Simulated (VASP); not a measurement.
# CuAu (P1) in VASP: single point with PBE

Aim: the single point of CuAu with PBE.

Everything below comes from runs of VASP 6.6.1. Logs are shortened: lines on timing, memory, paths and dates and some standing lists are left out, and cuts for length are marked.

## Step 1: The cell of the first run

The typed cell holds 16 atoms: a = 6.793 Å, b = 6.803 Å, c = 6.796 Å, α = 108.24°, β = 107.80°, γ = 112.34°.

## Step 2: Single point, PBE

INCAR

```
PREC = Accurate
ENCUT = 520
EDIFF = 1E-6
ISMEAR = 0
SIGMA = 0.1
LREAL = Auto
LASPH = True
NELM = 80
ALGO = Fast
ISIF = 2
LWAVE = False
LCHARG = False
GGA = PE
ISYM = 0
NBANDS = 102
```

KPOINTS

```
Automatic mesh
0
Gamma
  3 3 3
```

POSCAR

```
CuAu
1.0
   -3.9793543164      3.7802246288     -4.0018964548
    3.9879147947      3.7888862588      4.0019976063
    3.9819746910     -3.7803257804     -4.0046179810
Cu Au
8 8
Direct
    0.4978469863      0.0054099406      0.5038181136
    0.2534848592      0.2452655738      0.4920245499
    0.9916273695      0.4961754116      0.4871634885
    0.4913163322      0.2420643028      0.2511314166
    0.7506948238      0.7470628181      0.4965458902
    1.0019865198      0.0053490715      1.0079858967
    0.5092783505      0.4961783964      1.0047967913
    0.2501127309      0.7594622180      0.0097685980
    0.2376045711      0.9925165632      0.7584132032
    1.0159026729      0.2638051372      0.7482558976
    0.7504539618      0.5025917615      0.7323625536
    0.4858328407      0.7334335972      0.7478886244
    0.7345119005      0.9926715826      0.2552539310
    0.2704932829      0.5025065571      0.2523977045
    1.0110671602      0.7649558396      0.2542851705
    0.7478395216      0.2524448589      0.0048578719
```

Potentials or basis: VASP PAW PBE potentials, release 64 (Cu, Au).

Command:

```
> cat potpaw_PBE.64/Cu/POTCAR potpaw_PBE.64/Au/POTCAR > POTCAR
> mpirun -np 1 vasp_std > vasp.out
```

OUTCAR:

```text
PREC = Accurate
   ENCUT = 520
   EDIFF = 1E-6
   ISMEAR = 0
   LREAL = Auto
   LASPH = True
   NELM = 80
   ISIF = 2
   GGA = PE
   ISYM = 0

 ion  position               nearest neighbor table
   1  0.498  0.005  0.504-  13 2.67  15 2.68   4 2.70  11 2.73   2 2.74  14 2.78   8 2.79   9 2.82
                            16 2.83  12 2.84  10 2.85
   2  0.253  0.245  0.492-   4 2.63  15 2.64  12 2.70  10 2.72  14 2.73  11 2.73   1 2.74   6 2.74
                            13 2.86   9 2.86
   3  0.992  0.496  0.487-  11 2.67  16 2.73  10 2.73  12 2.73   9 2.74   4 2.75  15 2.76  13 2.77
                             5 2.78  14 2.82
   4  0.491  0.242  0.251-   2 2.63   8 2.66   6 2.70   1 2.70  14 2.72  11 2.72   3 2.75   7 2.75
                            16 2.76   5 2.78  13 2.78   9 2.78
   5  0.751  0.747  0.497-  14 2.65  11 2.65  13 2.69   9 2.69  15 2.76   4 2.78   3 2.78   7 2.78
                            12 2.83  10 2.84
   6  0.002  0.005  0.008-   9 2.67  15 2.68   4 2.70  14 2.73   2 2.74  11 2.78   8 2.79  13 2.82
                            16 2.83  12 2.84  10 2.85
   7  0.509  0.496  0.005-  14 2.67  16 2.72  10 2.73  12 2.73  13 2.74   4 2.75  15 2.76   9 2.77
                             5 2.78  11 2.82
   8  0.250  0.759  0.010-   4 2.66  15 2.66  13 2.67   9 2.67  10 2.74  12 2.74  14 2.76  11 2.76
                             6 2.79   1 2.79
   9  0.238  0.993  0.758-   6 2.67   8 2.67   5 2.69   3 2.74   7 2.77   4 2.78  10 2.79  16 2.81
                             1 2.82  15 2.85   2 2.86  12 2.86  11 3.60
  10  0.016  0.264  0.748-   2 2.72   7 2.73   3 2.73   8 2.74   9 2.79  13 2.80   5 2.84  11 2.85
                            14 2.85   1 2.85   6 2.85  16 2.88  12 3.56
  11  0.750  0.503  0.732-   5 2.65   3 2.67   4 2.72   1 2.73   2 2.73   8 2.76   6 2.78  12 2.80
                             7 2.82  10 2.85  16 2.88  15 2.95   9 3.60
  12  0.486  0.733  0.748-   2 2.70   7 2.73   3 2.73   8 2.74  11 2.80  14 2.81   5 2.83   1 2.84
                             6 2.84  16 2.85   9 2.86  13 2.87  10 3.56
  13  0.735  0.993  0.255-   1 2.67   8 2.67   5 2.69   7 2.74   3 2.77   4 2.78  10 2.80  16 2.81
                             6 2.82  15 2.85   2 2.86  12 2.87  14 3.60
  14  0.270  0.503  0.252-   5 2.65   7 2.67   4 2.72   6 2.73   2 2.73   8 2.76   1 2.78  12 2.81
                             3 2.82  10 2.85  16 2.88  15 2.95  13 3.60
  15  0.011  0.765  0.254-   2 2.64   8 2.66   6 2.68   1 2.68   5 2.76   3 2.76   7 2.76  16 2.82
                            13 2.85   9 2.85  14 2.95  11 2.95
  16  0.748  0.252  0.005-   7 2.72   3 2.73   4 2.76  13 2.81   9 2.81  15 2.82   6 2.83   1 2.83
                            12 2.85  10 2.88  14 2.88  11 2.88

IMPORTANT INFORMATION: All symmetrisations will be switched off!
NOSYMM: (Re-)initialisation of all symmetry stuff for point group C_1.

----------------------------------------------------------------------------------------

                                     Primitive cell

  volume of cell :     241.4961

  direct lattice vectors                    reciprocal lattice vectors
    -3.979354316  3.780224629 -4.001896455    -0.000182973  0.132117790 -0.124900024
     3.987914795  3.788886259  4.001997606     0.125330513  0.131974167  0.000039351
     3.981974691 -3.780325780 -4.004617981     0.125431354 -0.000140191 -0.124857242

  length of vectors
     6.792682405  6.802581005  6.795877472     0.181810780  0.182002527  0.176981284

  position of ions in fractional coordinates (direct lattice)
     0.497846986  0.005409941  0.503818114
     0.253484859  0.245265574  0.492024550
     0.991627370  0.496175412  0.487163489
     0.491316332  0.242064303  0.251131417
     0.750694824  0.747062818  0.496545890
     0.001986520  0.005349071  0.007985897
[... 8 lines left out ...]
     0.011067160  0.764955840  0.254285170
     0.747839522  0.252444859  0.004857872

  ion indices of the primitive-cell ions
   primitive index   ion index
                 1           1
                 2           2
                 3           3
                 4           4
                 5           5
                 6           6
[... 8 lines left out ...]
                15          15
                16          16

----------------------------------------------------------------------------------------

 KPOINTS: Automatic mesh

Automatic generation of k-mesh.
 Grid dimensions read from file:
 generate k-points for:    3    3    3

 Generating k-lattice:

  Cartesian coordinates                     Fractional coordinates (reciprocal lattice)
    -0.000060991  0.044039263 -0.041633341     0.333333333  0.000000000  0.000000000
     0.041776838  0.043991389  0.000013117     0.000000000  0.333333333 -0.000000000
     0.041810451 -0.000046730 -0.041619081    -0.000000000  0.000000000  0.333333333

  Length of vectors
     0.060603593  0.060667509  0.058993761

  Shift w.r.t. Gamma in fractional coordinates (k-lattice)
     0.000000000  0.000000000  0.000000000

 Subroutine IBZKPT returns following result:
 ===========================================

 Found     14 irreducible k-points:

 Following reciprocal coordinates:
            Coordinates               Weight
  0.000000  0.000000  0.000000      1.000000
  0.333333  0.000000 -0.000000      2.000000
  0.000000  0.333333 -0.000000      2.000000
  0.333333  0.333333 -0.000000      2.000000
 -0.333333  0.333333 -0.000000      2.000000
 -0.000000  0.000000  0.333333      2.000000
  0.333333  0.000000  0.333333      2.000000
 -0.333333 -0.000000  0.333333      2.000000
  0.000000  0.333333  0.333333      2.000000
  0.333333  0.333333  0.333333      2.000000
 -0.333333  0.333333  0.333333      2.000000
 -0.000000 -0.333333  0.333333      2.000000
  0.333333 -0.333333  0.333333      2.000000
 -0.333333 -0.333333  0.333333      2.000000
   k-points           NKPTS =     14   k-points in BZ     NKDIM =     14   number of bands    NBANDS=    102
   number of dos      NEDOS =    301   number of ions     NIONS =     16
   total plane-waves  NPLWV = 157464
   dimension x,y,z NGX =    54 NGY =   54 NGZ =   54
   dimension x,y,z NGXF=   108 NGYF=  108 NGZF=  108
   ions per type =               8   8
   NGX,Y,Z   is equivalent  to a cutoff of  13.22, 13.20, 13.21 a.u.
   NGXF,Y,Z  is equivalent  to a cutoff of  26.43, 26.39, 26.42 a.u.
 SYSTEM =  unknown system
   PREC   = accura    normal or accurate (medium, high low for compatibility)
   ISTART =      0    job   : 0-new  1-cont  2-samecut
   ICHARG =      2    charge: 1-file 2-atom 10-const
   ISPIN  =      1    spin polarized calculation?
   LNONCOLLINEAR =      F non collinear calculations
   LSORBIT =      F    spin-orbit coupling
   LASPH  =      T    aspherical Exc in radial PAW
   ENCUT  =  520.0 eV  38.22 Ry    6.18 a.u.  12.63 12.65 12.64*2*pi/ulx,y,z
   NELM   =     80;   NELMIN=  2; NELMDL= -5     # of ELM steps
   EDIFF  = 0.1E-05   stopping-criterion for ELM
   LREAL  =      T    real-space projection
   EDIFFG = 0.1E-04   stopping-criterion for IOM
   NSW    =      0    number of steps for IOM
   IBRION =     -1    ionic relax: 0-MD 1-quasi-New 2-CG
   NFREE  =      0    steps in history (QN), initial steepest desc. (CG)
   ISIF   =      2    stress and relaxation
   ISYM   =      0    0-nonsym 1-usesym 2-fastsym
   POTIM  = 0.5000    time-step for ionic-motion
   TEBEG  =    0.0;   TEEND  =   0.0 temperature during run
   PSTRESS=    0.0 pullay stress
   NELECT =     176.0000    total number of electrons
   NUPDOWN=      -1.0000    fix difference up-down
   EMIN   =  10.00;   EMAX   =-10.00  energy-range for DOS
   EFERMI =   0.00;   METHOD = LEGACY
   ISMEAR =     0;   SIGMA  =   0.10  broadening in eV -4-tet -1-fermi 0-gaus
   EFERMI_NEDOS =   21; number of points for ismear=-14 and -15
   IALGO  =     68    algorithm
   IMIX   =      4    mixing-type and parameters
     AMIX     =   0.40;   BMIX     =  1.00
     AMIX_MAG =   1.60;   BMIX_MAG =  1.00
  volume/ion in A,a.u.               =      15.09       101.86
  Fermi-wavevector in a.u.,A,eV,Ry     =   1.473247  2.784034 29.530874  2.170458
  Thomas-Fermi vector in A             =   2.588164
   LORBIT       =      0    0 simple, 1 ext, 2 COOP (PROOUT), +10 PAW based schemes
   GGA     = PE    functional components
   LHFCALC =     F    Hartree Fock is set to
   AEXX    =    0.0000 exact exchange contribution
   IVDW    =     0    specifies the selected vdW correction
   LEPSILON=     F    determine dielectric tensor
   LRPA    =     F    only Hartree local field effects (RPA)
 non-spin polarized calculation
 RMM-DIIS sequential band-by-band and
 Gauss-broadening in eV      SIGMA  =   0.10
  energy-cutoff  :      520.00
  volume of cell :      241.50
 maximum number of plane-waves:      6547
 NGX is ok and might be reduce to    50

 number of electron     176.0000004 magnetization

 Free energy of the ion-electron system (eV)
  ---------------------------------------------------
  ext. energy  EPLUGINS =         0.00000000
  ---------------------------------------------------
  free energy    TOTEN  =       -56.23590688 eV

  energy without entropy =      -56.21528824  energy(sigma->0) =      -56.22559756

 E-fermi :   8.1692     XC(G=0): -12.4481

 val. band max:        8.1161162260   @ k =   0.0000   0.0000   0.0000
 cond. band min:       8.1997592066   @ k =  -0.3333  -0.0000   0.3333
 fundamental gap:      0.0836429805
 Fermi energy:         8.1691895301

 k-point     1 :       0.0000    0.0000    0.0000
  band No.  band energies     occupation
      1      -1.2346      2.00000
      2       1.4630      2.00000
      3       1.7763      2.00000
      4       1.8372      2.00000
      5       1.9848      2.00000
      6       2.0819      2.00000
[... 92 lines left out ...]
     99      15.3814      0.00000
    100      16.4300      0.00000

 k-point     2 :       0.3333    0.0000   -0.0000
  band No.  band energies     occupation
      1      -0.6053      2.00000
      2       1.0344      2.00000
      3       1.5425      2.00000
      4       1.7028      2.00000
      5       1.7436      2.00000
      6       1.9122      2.00000
[... 1225 lines left out ...]
     99      12.6881      0.00000
    100      12.9689      0.00000

 k-point    14 :      -0.3333   -0.3333    0.3333
  band No.  band energies     occupation
      1      -0.0277      2.00000
      2       1.1519      2.00000
      3       1.3919      2.00000
      4       1.4416      2.00000
      5       1.5693      2.00000
      6       1.6796      2.00000
[... 92 lines left out ...]
     99      13.0861      0.00000
    100      13.1288      0.00000
 [bands above 100 left out]

------------------------ aborting loop because EDIFF is reached ----------------------------------------

  FORCE on cell =-STRESS in cart. coord.  units (eV):
  Direction    XX          YY          ZZ          XY          YZ          ZX
  --------------------------------------------------------------------------------------
  -------------------------------------------------------------------------------------
  Total        0.2298116     -0.1468552      0.2587604     -0.0182972      0.0008750      0.0501303
  in kB        1.5246583     -0.9742937      1.7167153     -0.1213909      0.0058054      0.3325835
  external PRESSURE =       0.7556933 kB  Pullay stress =       0.0000000 kB

 VOLUME and BASIS-vectors are now :
 -----------------------------------------------------------------------------
  energy-cutoff  :      520.00
  volume of cell :      241.50
      direct lattice vectors                 reciprocal lattice vectors
    -3.979354316  3.780224629 -4.001896455    -0.000182973  0.132117790 -0.124900024
     3.987914795  3.788886259  4.001997606     0.125330513  0.131974167  0.000039351
     3.981974691 -3.780325780 -4.004617981     0.125431354 -0.000140191 -0.124857242

 POSITION                                       TOTAL-FORCE (eV/Angst)
 -----------------------------------------------------------------------------------
      0.04666     -0.00213     -3.98828         0.002088     -0.004005     -0.006862
      1.92862      0.02750     -2.00324         0.007095     -0.002043     -0.000874
     -0.02746      3.78689     -3.93360        -0.004476      0.000201     -0.004280
      0.01021      1.82508     -2.00314        -0.005749      0.012770      0.000281
      1.96918      3.79123     -2.00294         0.005941     -0.004228     -0.000865
      0.04523     -0.00241     -0.01852         0.002434     -0.002886      0.008184
[... 8 lines left out ...]
      4.01910      1.97889      1.99875         0.010827      0.001261      0.000111
     -1.94985      3.76512     -2.00195         0.002855      0.001524     -0.001032
 -----------------------------------------------------------------------------------
    total drift:                               -0.002488      0.001504      0.000070

  FREE ENERGIE OF THE ION-ELECTRON SYSTEM (eV)
  ---------------------------------------------------
  free  energy   TOTEN  =       -56.2359068809 eV

  energy  without entropy=      -56.2152882448  energy(sigma->0) =      -56.22559756
```

Run time: 37 min. Hardware: 1 thread of Intel Xeon 8259CL, shared host; peak memory 0.53 GiB.

Results:

* Free energy: -56.2359 eV
* Pressure: 0.1 GPa
* Largest force: 0.015 eV/Å
* Band gap on the k mesh: zero (bands 88 and 89 overlap by 0.94 eV)

Forces on the atoms (eV/Å):
```
Cu   0.002 -0.004 -0.007
Cu   0.007 -0.002 -0.001
Cu  -0.004  0.000 -0.004
Cu  -0.006  0.013  0.000
Cu   0.006 -0.004 -0.001
Cu   0.002 -0.003  0.008
Cu  -0.002  0.001  0.004
Cu  -0.005 -0.002  0.000
Au   0.004  0.014  0.004
Au  -0.009 -0.009  0.002
Au   0.000 -0.012  0.005
Au  -0.014  0.005  0.000
Au   0.003  0.012 -0.005
Au   0.002 -0.012 -0.006
Au   0.011  0.001  0.000
Au   0.003  0.002 -0.001
```

Stress tensor (GPa, compression positive):
```
 0.15 -0.01  0.03
-0.01 -0.10  0.00
 0.03  0.00  0.17
```

Levels at points of the mesh, in eV from the Fermi level:
| k point | band 83 | band 84 | band 85 | band 86 | band 87 | band 88 | band 89 | band 90 | band 91 | band 92 |
| --- | --- | --- | --- | --- | --- | --- | --- | --- | --- | --- |
| (0.00, 0.00, 0.00) | -0.64 | -0.59 | -0.51 | -0.38 | -0.36 | -0.30 | -0.08 | -0.06 | -0.05 | 0.10 |

Caveat: the k points lie up to 0.38 Å⁻¹ apart, too coarse for converged energies and pressures of a metal; spin-orbit coupling is left out, which moves the levels of the heavy elements.

The gap in the log of VASP goes by the Fermi energy; the results here count the filled bands.